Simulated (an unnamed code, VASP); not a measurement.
## One calculation of InP, two programs

Contents of POSCAR:

```
InP
1.0
   -0.0293050000      2.9305000000      2.9305000000
    2.9305000000     -0.0293050000      2.9305000000
    2.9011950000      2.9011950000      0.0000000000
In P
1 1
Direct
    0.0000000000      0.0000000000      0.0000000000
    0.7500000000      0.7500000000      0.7500000000
```

File INCAR.step1:

```
SYSTEM = InP
  PREC = Accurate
  ENCUT = 520
  ISMEAR = 0
  SIGMA = 0.05
  LREAL = .False.
  LASPH = .True.
  NELM = 80
  NBANDS = 16
  GGA = PE
  ALGO = Normal
  EDIFF = 1E-4
  LWAVE = .True.
  LCHARG = .False.
```

Contents of INCAR.step2:

```
SYSTEM = InP
  PREC = Accurate
  ENCUT = 520
  EDIFF = 1E-6
  ISMEAR = 0
  SIGMA = 0.05
  LREAL = .False.
  LASPH = .True.
  NELM = 80
  ALGO = Normal
  ISIF = 2
  LWAVE = .False.
  LCHARG = .False.
  METAGGA = R2SCAN
  LMIXTAU = .True.
  NBANDS = 16
  ISTART = 1
```

KPOINTS

```
regular mesh
0
Gamma
  8 8 8
  0 0 0
```

Input for the unnamed code:

```yaml
crystal:
  lattice:
    - [-0.029305, 2.9305, 2.9305]
    - [2.9305, -0.029305, 2.9305]
    - [2.901195, 2.901195, 0.0]
  atoms:
    - { symbol: In, position: [0.0, 0.0, 0.0] }
    - { symbol: P, position: [0.75, 0.75, 0.75] }
basis:
  ecutwfc: 500
kpoints:
  mp_grid: { grid: [8, 8, 8] }
hamiltonian:
  xc: r2scan
scf:
  occupations: { method: gaussian, width: 0.05 }
output:
  forces: true
  stress: true
  eigenvalues: true
```

Change from the starting cell: strain -0.0200 x Voigt [0, 0, 0, 0, 0, 1], atoms carried along.

Alike in both runs: task single point; functional r2SCAN; k mesh 8 × 8 × 8; occupations gaussian, width 0.05 eV; no spin polarisation.

```csv
,VASP,unnamed code
version,VASP 6.6.1,unnamed code
potentials or method,"VASP PAW PBE potentials, release 64 (In_d, P), cutoff 520 eV","scalar-relativistic, plane waves, PAW"
valence electrons in the cell,18,18
```

VASP gave:

| Property | Result |
| --- | --- |
| gap on the k mesh at the Fermi level (eV) | 1.13 |
| least direct gap on the mesh (eV) | 1.13 |
| pressure (GPa) | 1.6 |
| traceless stress, the component that is largest in VASP (GPa) | 1.50 |
| rms of the force components (eV/Å) | 0.098 |

Estimate the unnamed code's values.

gap on the k mesh at the Fermi level (eV): 1.13; least direct gap on the mesh (eV): 1.13; pressure (GPa): 1.7; traceless stress, the component that is largest in VASP (GPa): 1.50; rms of the force components (eV/Å): 0.100.

VASP's potentials were made for PBE, not for r2SCAN. Atom by atom the forces differ by 0.002 eV/Å (rms over components).

Cost of the runs:

|  | unnamed code | VASP |
| --- | --- | --- |
| wall time | 17 s | not given |
| run on | 1 thread | 1 core |
| processor | AMD EPYC (Zen 3) | Intel Xeon Platinum 8259CL (Skylake/Cascade Lake) |
| launch command | `dft run input.yaml --threads 1 --pin off --max-ram 2560MiB --backend cpu --events-out ev --progress --plain --runs-dir out` | `mpirun -np 1 vasp_std > vasp.out` |

Each time is that of a single run on a shared host, so it is rough. A run may also have computed things that aren't shown. The unnamed code was a development build.
